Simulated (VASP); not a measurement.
# PbSe2 (Fm-3m) in VASP: settings compared

Aim: see how the results for PbSe2 move with the level of theory and the settings. Levels: r2SCAN, PBE. Tasks: single point.

Everything below comes from runs of VASP 6.6.1. Logs are shortened: lines on timing, memory, paths and dates and some standing lists are left out, and cuts for length are marked.

### Step 1. The cell of the first run

The structure is cubic, space group Fm-3m (No. 225). Conventional cell: a = 7.073 Å, b = 7.073 Å, c = 7.073 Å, α = 90.00°, β = 90.00°, γ = 90.00°. Within 4.0 Å of Pb (site symmetry m-3m) lie 8 Se at 3.06 Å. Se (site symmetry -43m) has 4 Pb at 3.06 Å and 6 Se at 3.54 Å within 4.0 Å.

### Step 2. Single point, r2SCAN

POSCAR reads:

```
PbSe2
1.0
    0.0000000000      3.5363334740      3.5363334740
    3.5363334740      0.0000000000      3.5363334740
    3.5363334740      3.5363334740      0.0000000000
Pb Se
1 2
Direct
    0.0000000000      0.0000000000      0.0000000000
    0.2500000000      0.2500000000      0.2500000000
    0.7500000000      0.7500000000      0.7500000000
```

INCAR.step1 reads:

```
SYSTEM = PbSe2
PREC     = Accurate       ! precision mode
ENCUT    = 550            ! plane-wave cutoff, eV
ISMEAR   = -1             ! smearing method
SIGMA    = 0.02           ! smearing width, eV
LREAL    = .FALSE.        ! projectors in reciprocal space
LASPH    = .TRUE.         ! aspherical terms in the spheres
NELM     = 120            ! most SCF steps
NBANDS   = 20             ! bands
GGA      = PE             ! functional
ALGO     = Normal         ! electronic algorithm
EDIFF    = 1E-5           ! SCF threshold, eV
LWAVE    = .TRUE.         ! write WAVECAR
LCHARG   = .FALSE.        ! write CHGCAR
GGA_COMPAT= .FALSE.
```

INCAR.step2 reads:

```
SYSTEM = PbSe2
PREC     = Accurate       ! precision mode
ENCUT    = 550            ! plane-wave cutoff, eV
EDIFF    = 1E-6           ! SCF threshold, eV
ISMEAR   = -1             ! smearing method
SIGMA    = 0.02           ! smearing width, eV
LREAL    = .FALSE.        ! projectors in reciprocal space
LASPH    = .TRUE.         ! aspherical terms in the spheres
NELM     = 120            ! most SCF steps
ALGO     = Normal         ! electronic algorithm
ISIF     = 2              ! what is computed and relaxed
LWAVE    = .FALSE.        ! write WAVECAR
LCHARG   = .TRUE.         ! write CHGCAR
METAGGA  = R2SCAN         ! meta-GGA
LMIXTAU  = .TRUE.       
LELF     = .TRUE.         ! ELF
LVHAR    = .TRUE.       
NBANDS   = 20             ! bands
ISTART   = 1            
GGA_COMPAT= .FALSE.
```

KPOINTS reads:

```
regular mesh
0
G
  6 6 6
  0 0 0
```

Potentials or basis: VASP PAW PBE potentials, release 64 (Pb_d, Se).

Run with:

```
$ cat potpaw_PBE.64/Pb_d/POTCAR potpaw_PBE.64/Se/POTCAR > POTCAR
$ cp INCAR.step1 INCAR
$ mpirun -np 1 vasp_std > vasp.out
$ cp INCAR.step2 INCAR
$ mpirun -np 1 vasp_std > vasp.out
```

OUTCAR:

```text
SYSTEM = PbSe2
   PREC = Accurate
   ENCUT = 550
   EDIFF = 1E-6
   ISMEAR = -1
   LREAL = .FALSE.
   LASPH = .TRUE.
   NELM = 120
   ISIF = 2
   METAGGA = R2SCAN
   ISTART = 1

 ion  position               nearest neighbor table
   1  0.000  0.000  0.000-   3 3.06   3 3.06   3 3.06   2 3.06   3 3.06   2 3.06   2 3.06   2 3.06

   2  0.250  0.250  0.250-   1 3.06   1 3.06   1 3.06   1 3.06
   3  0.750  0.750  0.750-   1 3.06   1 3.06   1 3.06   1 3.06

  LATTYP: Found a face centered cubic cell.
 ALAT       =     7.0726669480

  Lattice vectors:

 A1 = (   0.0000000000,   3.5363334740,   3.5363334740)
 A2 = (   3.5363334740,   0.0000000000,   3.5363334740)
 A3 = (   3.5363334740,   3.5363334740,   0.0000000000)

Analysis of symmetry for initial positions (statically):
=====================================================================
 Subroutine PRICEL returns:
 Original cell was already a primitive cell.

 Routine SETGRP: Setting up the symmetry group for a
 face centered cubic supercell.

 Subroutine GETGRP returns: Found 48 space group operations
 (whereof 48 operations were pure point group operations)
 out of a pool of 48 trial point group operations.

The static configuration has the point symmetry O_h .

Analysis of symmetry for dynamics (positions and initial velocities):
=====================================================================
 Subroutine PRICEL returns:
 Original cell was already a primitive cell.

 Routine SETGRP: Setting up the symmetry group for a
 face centered cubic supercell.

 Subroutine GETGRP returns: Found 48 space group operations
 (whereof 48 operations were pure point group operations)
 out of a pool of 48 trial point group operations.

The dynamic configuration has the point symmetry O_h .

 Subroutine INISYM returns: Found 48 space group operations
 (whereof 48 operations are pure point group operations),
 and found     1 'primitive' translations

----------------------------------------------------------------------------------------

                                     Primitive cell

  volume of cell :      88.4483

  direct lattice vectors                    reciprocal lattice vectors
     0.000000000  3.536333474  3.536333474    -0.141389381  0.141389381  0.141389381
     3.536333474  0.000000000  3.536333474     0.141389381 -0.141389381  0.141389381
     3.536333474  3.536333474  0.000000000     0.141389381  0.141389381 -0.141389381

  length of vectors
     5.001130760  5.001130760  5.001130760     0.244893591  0.244893591  0.244893591

  position of ions in fractional coordinates (direct lattice)
     0.000000000  0.000000000  0.000000000
     0.250000000  0.250000000  0.250000000
     0.750000000  0.750000000  0.750000000

  ion indices of the primitive-cell ions
   primitive index   ion index
                 1           1
                 2           2
                 3           3

----------------------------------------------------------------------------------------

 KPOINTS: regular mesh

Automatic generation of k-mesh.
 Grid dimensions read from file:
 generate k-points for:    6    6    6

 Generating k-lattice:

  Cartesian coordinates                     Fractional coordinates (reciprocal lattice)
    -0.023564897  0.023564897  0.023564897     0.166666667  0.000000000  0.000000000
     0.023564897 -0.023564897  0.023564897     0.000000000  0.166666667  0.000000000
     0.023564897  0.023564897 -0.023564897     0.000000000  0.000000000  0.166666667

  Length of vectors
     0.040815599  0.040815599  0.040815599

  Shift w.r.t. Gamma in fractional coordinates (k-lattice)
     0.000000000  0.000000000  0.000000000

 Subroutine IBZKPT returns following result:
 ===========================================

 Found     16 irreducible k-points:

 Following reciprocal coordinates:
            Coordinates               Weight
  0.000000  0.000000  0.000000      1.000000
  0.166667  0.000000  0.000000      8.000000
  0.333333  0.000000  0.000000      8.000000
  0.500000  0.000000  0.000000      4.000000
  0.166667  0.166667  0.000000      6.000000
  0.333333  0.166667  0.000000     24.000000
[... 8 lines left out ...]
 -0.333333  0.333333  0.166667     24.000000
 -0.333333  0.500000  0.166667     12.000000
   k-points           NKPTS =     16   k-points in BZ     NKDIM =     16   number of bands    NBANDS=     20
   number of dos      NEDOS =    301   number of ions     NIONS =      3
   total plane-waves  NPLWV =  64000
   dimension x,y,z NGX =    40 NGY =   40 NGZ =   40
   dimension x,y,z NGXF=    80 NGYF=   80 NGZF=   80
   ions per type =               1   2
   NGX,Y,Z   is equivalent  to a cutoff of  13.30, 13.30, 13.30 a.u.
   NGXF,Y,Z  is equivalent  to a cutoff of  26.59, 26.59, 26.59 a.u.
 SYSTEM =  PbSe2
   PREC   = accura    normal or accurate (medium, high low for compatibility)
   ISTART =      1    job   : 0-new  1-cont  2-samecut
   ICHARG =      0    charge: 1-file 2-atom 10-const
   ISPIN  =      1    spin polarized calculation?
   LNONCOLLINEAR =      F non collinear calculations
   LSORBIT =      F    spin-orbit coupling
   LASPH  =      T    aspherical Exc in radial PAW
   ENCUT  =  550.0 eV  40.42 Ry    6.36 a.u.   9.56  9.56  9.56*2*pi/ulx,y,z
   NELM   =    120;   NELMIN=  2; NELMDL=  0     # of ELM steps
   EDIFF  = 0.1E-05   stopping-criterion for ELM
   LREAL  =      F    real-space projection
   EDIFFG = 0.1E-04   stopping-criterion for IOM
   NSW    =      0    number of steps for IOM
   IBRION =     -1    ionic relax: 0-MD 1-quasi-New 2-CG
   NFREE  =      0    steps in history (QN), initial steepest desc. (CG)
   ISIF   =      2    stress and relaxation
   ISYM   =      2    0-nonsym 1-usesym 2-fastsym
   POTIM  = 0.5000    time-step for ionic-motion
   TEBEG  =    0.0;   TEEND  =   0.0 temperature during run
   PSTRESS=    0.0 pullay stress
   NELECT =      26.0000    total number of electrons
   NUPDOWN=      -1.0000    fix difference up-down
   EMIN   =  10.00;   EMAX   =-10.00  energy-range for DOS
   EFERMI =   0.00;   METHOD = LEGACY
   ISMEAR =    -1;   SIGMA  =   0.02  broadening in eV -4-tet -1-fermi 0-gaus
   EFERMI_NEDOS =   21; number of points for ismear=-14 and -15
   IALGO  =     38    algorithm
   IMIX   =      4    mixing-type and parameters
     AMIX     =   0.40;   BMIX     =  1.00
     AMIX_MAG =   1.60;   BMIX_MAG =  1.00
  volume/ion in A,a.u.               =      29.48       198.96
  Fermi-wavevector in a.u.,A,eV,Ry     =   1.088519  2.057003 16.121188  1.184874
  Thomas-Fermi vector in A             =   2.224702
   LORBIT       =      0    0 simple, 1 ext, 2 COOP (PROOUT), +10 PAW based schemes
   METAGGA = R2SCAN    functional components
   LHFCALC =     F    Hartree Fock is set to
   AEXX    =    0.0000 exact exchange contribution
   IVDW    =     0    specifies the selected vdW correction
   LEPSILON=     F    determine dielectric tensor
   LRPA    =     F    only Hartree local field effects (RPA)
 non-spin polarized calculation
  energy-cutoff  :      550.00
  volume of cell :       88.45
 maximum number of plane-waves:      2637
 NGX is ok and might be reduce to    40
   NGX = 19   NGY = 19   NGZ = 19

 number of electron      25.9999998 magnetization

 Free energy of the ion-electron system (eV)
  ---------------------------------------------------
  ext. energy  EPLUGINS =         0.00000000
  ---------------------------------------------------
  free energy    TOTEN  =       -84.58870805 eV

  energy without entropy =      -84.58309153  energy(sigma->0) =      -84.58589979

 E-fermi :   3.0651     XC(G=0):  -9.5998

 val. band max:        3.0324231601   @ k =   0.5000   0.3333   0.0000
 cond. band min:       3.0926132290   @ k =   0.3333   0.3333   0.0000
 fundamental gap:      0.0601900689
 Fermi energy:         3.0650696519

 k-point     1 :       0.0000    0.0000    0.0000
  band No.  band energies     occupation
      1     -13.7888      2.00000
      2     -13.7888      2.00000
      3     -13.7887      2.00000
      4     -13.7441      2.00000
      5     -13.7441      2.00000
      6     -10.8402      2.00000
[... 12 lines left out ...]
     19      10.2796      0.00000
     20      10.2796      0.00000

 k-point     2 :       0.1667    0.0000    0.0000
  band No.  band energies     occupation
      1     -13.7991      2.00000
      2     -13.7862      2.00000
      3     -13.7862      2.00000
      4     -13.7440      2.00000
      5     -13.7440      2.00000
      6     -10.6762      2.00000
[... 12 lines left out ...]
     19      10.8209      0.00000
     20      10.8209      0.00000

 k-point     3 :       0.3333    0.0000    0.0000
  band No.  band energies     occupation
      1     -13.8215      2.00000
      2     -13.7816      2.00000
      3     -13.7816      2.00000
      4     -13.7433      2.00000
      5     -13.7433      2.00000
      6     -10.2080      2.00000
[... 12 lines left out ...]
     19      11.9504      0.00000
     20      11.9505      0.00000

 k-point     4 :       0.5000    0.0000    0.0000
  band No.  band energies     occupation
      1     -13.8335      2.00000
      2     -13.7797      2.00000
      3     -13.7796      2.00000
      4     -13.7425      2.00000
      5     -13.7425      2.00000
      6      -9.5775      2.00000
[... 12 lines left out ...]
     19      11.9190      0.00000
     20      11.9190      0.00000

 k-point     5 :       0.1667    0.1667    0.0000
  band No.  band energies     occupation
      1     -13.8051      2.00000
      2     -13.7837      2.00000
      3     -13.7837      2.00000
      4     -13.7454      2.00000
      5     -13.7428      2.00000
      6     -10.6276      2.00000
[... 12 lines left out ...]
     19      10.9106      0.00000
     20      11.3999      0.00000
[... 169 lines left out ...]
      6      -9.7628      2.00000
[... 12 lines left out ...]
     19      11.5106      0.00000
     20      12.5055      0.00000

 k-point    14 :       0.5000    0.3333    0.1667
  band No.  band energies     occupation
      1     -13.8253      2.00000
      2     -13.7906      2.00000
      3     -13.7742      2.00000
      4     -13.7465      2.00000
      5     -13.7415      2.00000
      6      -9.9012      2.00000
[... 12 lines left out ...]
     19      12.0988      0.00000
     20      12.8205      0.00000

 k-point    15 :      -0.3333    0.3333    0.1667
  band No.  band energies     occupation
      1     -13.8180      2.00000
      2     -13.8051      2.00000
      3     -13.7717      2.00000
      4     -13.7461      2.00000
      5     -13.7420      2.00000
      6      -9.4229      2.00000
[... 12 lines left out ...]
     19      12.5791      0.00000
     20      13.1739      0.00000

 k-point    16 :      -0.3333    0.5000    0.1667
  band No.  band energies     occupation
      1     -13.8347      2.00000
      2     -13.7916      2.00000
      3     -13.7685      2.00000
      4     -13.7479      2.00000
      5     -13.7406      2.00000
      6      -9.5702      2.00000
[... 12 lines left out ...]
     19      12.4874      0.00000
     20      12.5842      0.00000

------------------------ aborting loop because EDIFF is reached ----------------------------------------

  FORCE on cell =-STRESS in cart. coord.  units (eV):
  Direction    XX          YY          ZZ          XY          YZ          ZX
  --------------------------------------------------------------------------------------
  -------------------------------------------------------------------------------------
  Total        0.0184176      0.0184176      0.0184176      0.0000000      0.0000000      0.0000000
  in kB        0.3336221      0.3336221      0.3336221      0.0000000      0.0000000      0.0000000
  external PRESSURE =       0.3336221 kB  Pullay stress =       0.0000000 kB

 VOLUME and BASIS-vectors are now :
 -----------------------------------------------------------------------------
  energy-cutoff  :      550.00
  volume of cell :       88.45
      direct lattice vectors                 reciprocal lattice vectors
     0.000000000  3.536333474  3.536333474    -0.141389381  0.141389381  0.141389381
     3.536333474  0.000000000  3.536333474     0.141389381 -0.141389381  0.141389381
     3.536333474  3.536333474  0.000000000     0.141389381  0.141389381 -0.141389381

 POSITION                                       TOTAL-FORCE (eV/Angst)
 -----------------------------------------------------------------------------------
      0.00000      0.00000      0.00000        -0.000000      0.000000      0.000000
      1.76817      1.76817      1.76817        -0.000000     -0.000000      0.000000
      5.30450      5.30450      5.30450         0.000000      0.000000     -0.000000
 -----------------------------------------------------------------------------------
    total drift:                               -0.000000      0.000000      0.000000

  FREE ENERGIE OF THE ION-ELECTRON SYSTEM (eV)
  ---------------------------------------------------
  free  energy   TOTEN  =       -84.5887080481 eV

  energy  without entropy=      -84.5830915299  energy(sigma->0) =      -84.58589979
```

It took 2 min on 1 thread of Intel Xeon 8481C, shared host; peak memory 0.27 GiB.

What came out:

```
Free energy            : -84.5887 eV
Pressure               : 0.0 GPa
Band gap on the k mesh : zero (bands 13 and 14 overlap by 1.43 eV)
```

Caveat: the structure was generated, so it needn't be the stable form of PbSe2; the PAW data sets were made with another functional, which shifts forces and pressure a little; spin-orbit coupling is left out, which moves the levels of the heavy elements.

### Step 3. Single point, PBE

INCAR reads:

```
PREC = Accurate ; ENCUT = 500
EDIFF = 1E-6 ; ISMEAR = -1
SIGMA = 0.02 ; LREAL = F
LASPH = T ; NELM = 120
ALGO = Normal ; ISIF = 2
LWAVE = F ; LCHARG = T
GGA = PE ; LELF = T
LVHAR = T ; NBANDS = 20
GGA_COMPAT = F
```

KPOINTS reads:

```
regular mesh
0
Gamma
  6 6 6
```

POSCAR is that of step 2.

Potentials or basis: VASP PAW PBE potentials, release 64 (Pb_d, Se).

Run with:

```
$ cat potpaw_PBE.64/Pb_d/POTCAR potpaw_PBE.64/Se/POTCAR > POTCAR
$ mpirun -np 1 vasp_std > vasp.out
```

Run time: 26 s. Hardware: 1 thread of Intel Xeon 8481C, shared host; peak memory 0.21 GiB.

The run converged. Its results:

| Item | Value |
| --- | --- |
| Free energy | -10.2468 eV |
| Pressure | 0.9 GPa |
| Band gap on the k mesh | zero (bands 13 and 14 overlap by 1.42 eV) |

Levels at points of the mesh, in eV from the Fermi level:
```tsv
k point	band 11	band 12	band 13	band 14	band 15	band 16
(0.00, 0.00, 0.00)	-2.20	-1.03	-1.03	-1.03	2.43	2.43
(0.50, 0.00, 0.00)	-2.46	-1.50	-1.50	0.49	4.31	4.31
(0.50, 0.50, 0.00)	-1.35	0.32	0.32	0.63	2.81	5.55
```

Caveat: the structure was generated, so it needn't be the stable form of PbSe2; spin-orbit coupling is left out, which moves the levels of the heavy elements.

The gap in the log of VASP goes by the Fermi energy; the results here count the filled bands.